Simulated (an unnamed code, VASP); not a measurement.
**One calculation of CoO, two programs**

```
CELL_PARAMETERS angstrom
-1.47185 1.51399 2.10725
1.51399 -1.47185 2.10725
1.50201 1.50201 -2.07709
ATOMIC_POSITIONS crystal
Co 0.00000 0.00000 0.00000
O 0.50000 0.50000 0.00000
```

Change from the starting cell: equal xy, yz and zx shear strains of +2 %.

Alike in both runs: task single point; functional PBE; k mesh 13 × 13 × 15; occupations fermi-dirac, width 0.03 eV; collinear spin.

|  | VASP | unnamed code |
| --- | --- | --- |
| version | VASP 6.6.1 | unnamed code |
| potentials or method | VASP PAW PBE potentials, release 64 (Co, O), cutoff 520 eV | all-electron LAPW, scalar-relativistic |

|  | VASP | unnamed code | unnamed code less VASP |
| --- | --- | --- | --- |
| pressure (GPa) | -0.5 | 0.0 | +0.51 |
| traceless stress, the component that is largest in VASP (GPa) | 0.45 | 0.53 | +0.075 |
| net moment per atom (μB) | 1.45 | 1.46 | +0.012 |
| size of the moment on the site where the two differ most (μB) | 2.56 | 2.59 | +0.032 |

Site moments also hang on the region over which each program counts them. The unnamed code ran all-electron here, and VASP with PAW potentials.

How long it took:

|  | VASP | unnamed code |
| --- | --- | --- |
| wall time | not given | 296 s |
| run on | 1 core | 1 thread |
| processor | Intel Xeon Platinum 8488C (Sapphire Rapids) | Intel Xeon Platinum 8375C (Ice Lake) |
| launch command | `mpirun -np 1 vasp_std > vasp.out` | `dft run input.yaml --threads 1 --pin off --max-ram 3072MiB --backend cpu --events-out ev --progress --plain --runs-dir out` |

Each time is that of a single run on a host shared with other jobs, which can slow it. A time includes anything else that the run computed. The unnamed code was a development build. These times show the scale of the cost.
